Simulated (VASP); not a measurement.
Here is a VASP 6.6.1 calculation.

The input POSCAR:

```
Ag
1.0
    0.0000000000      2.2065480000      2.1248240000
    2.2065480000      0.0000000000      2.1248240000
    2.2065480000      2.2065480000      0.0000000000
Ag
1
Direct
    0.0000000000      0.0000000000      0.0000000000
```

File INCAR.step1:

```
SYSTEM = Ag
PREC = Accurate ; ENCUT = 520
ISMEAR = 0 ; SIGMA = 0.15
LREAL = .False. ; LASPH = .True.
NELM = 60 ; NBANDS = 12
GGA = PE ; ALGO = Normal
EDIFF = 1E-4 ; LWAVE = .True.
LCHARG = .False.
```

Contents of INCAR.step2:

```
SYSTEM = Ag
PREC = Accurate ; ENCUT = 520
EDIFF = 1E-7 ; ISMEAR = 0
SIGMA = 0.15 ; LREAL = .False.
LASPH = .True. ; NELM = 60
ALGO = Normal ; ISIF = 2
LWAVE = .False. ; LCHARG = .True.
METAGGA = R2SCAN ; LMIXTAU = .True.
LELF = .True. ; LVHAR = .True.
NBANDS = 12 ; ISTART = 1
```

KPOINTS

```
Automatic mesh
0
Gamma
  20 20 20
  0 0 0
```

Potentials or basis: VASP PAW PBE potentials, release 64 (Ag).

Launch:

```bash
$ cat potpaw_PBE.64/Ag/POTCAR > POTCAR
$ cp INCAR.step1 INCAR
$ mpirun -np 1 vasp_std > vasp.out
$ cp INCAR.step2 INCAR
$ mpirun -np 1 vasp_std > vasp.out
```

(1) Predict the band gap on the k mesh.

(2) Predict the pressure.

Answers

(1) zero (an odd number of electrons rules out a gap without spin polarisation).

(2) -11.1 GPa.

Caveat: the cell differs from its parent crystal (strain +0.080 along x and y, +0.040 along z); the cell stands under tension; the PAW data sets were made with another functional, which shifts forces and pressure a little.

Time and hardware: the r2SCAN single point behind this needed 9.2 min (wall time) on one MPI rank of virtual AMD Turin. The host was shared with other jobs.
